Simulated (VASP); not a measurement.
ScF3: single point with r2SCAN

The system is ScF3.

```
Sc F
1.0
     4.01245    0.00000    0.00000
     0.00000    4.01245    0.00000
     0.00000    0.00000    4.01245
Sc F
1 3
Direct
  0.00000 0.00000 0.00000
  0.46885 0.00000 0.00000
  0.96885 0.50000 0.00000
  0.96885 0.00000 0.50000
```

This cell differs from its parent crystal: all F atoms moved +0.125 Å, as atom 2 towards its neighbour atom 1 (Sc) at 2.006 Å.

```json
{
  "Program": "VASP 6.6.1",
  "Task": "single point",
  "Functional": "r2SCAN",
  "Potentials or basis": "VASP PAW PBE potentials, release 64 (Sc_sv, F)",
  "Cutoff": "520 eV",
  "k mesh": "6 × 6 × 6",
  "Occupations": "gaussian, width 0.05 eV",
  "Spin": "no spin polarisation",
  "Dipole correction": "no",
  "Further INCAR settings": "ALGO = Normal; EDIFF = 1e-06; NBANDS = 24"
}
```

The pressure is 3.2 GPa. The largest force is 1.593 eV/Å and the band gap on the k mesh is 7.11 eV (least direct gap 7.66 eV).

Forces in eV/Å, atoms in the order of the input:
```
Sc  -1.593  0.000  0.000
F    1.548  0.000  0.000
F    0.023  0.000  0.000
F    0.023  0.000  0.000
```

Stress tensor (GPa, compression positive):
```
5.70 0.00 0.00
0.00 1.90 0.00
0.00 0.00 1.90
```

Levels at points of the mesh, in eV from the valence-band top:
```csv
k point,band 14,band 15,band 16,band 17,band 18,band 19
"(0.00, 0.00, 0.00)",-0.60,-0.54,-0.54,7.11,7.22,7.22
"(0.50, 0.00, 0.00)",-0.72,-0.53,-0.53,7.15,8.06,8.06
"(0.00, 0.50, 0.00)",-0.77,-0.73,-0.61,7.26,7.96,7.99
"(0.50, 0.50, 0.00)",-0.95,-0.93,-0.10,8.00,8.10,8.64
"(0.00, 0.50, 0.50)",-1.01,-1.01,0.00,8.02,8.02,8.61
"(0.50, 0.50, 0.50)",-0.10,-0.10,0.00,8.65,8.69,8.69
```

Run time: 4.6 min on 1 thread of Oxide Virtual Turin-like Processor (shared host), peak memory 0.17 GiB.

Caveat: the cell differs from its parent crystal (all F atoms moved +0.125 Å, as atom 2 towards its neighbour atom 1 (Sc) at 2.006 Å); the cell stands under pressure; the PAW data sets were made with another functional, which shifts forces and pressure a little. A k mesh can miss the band edges.
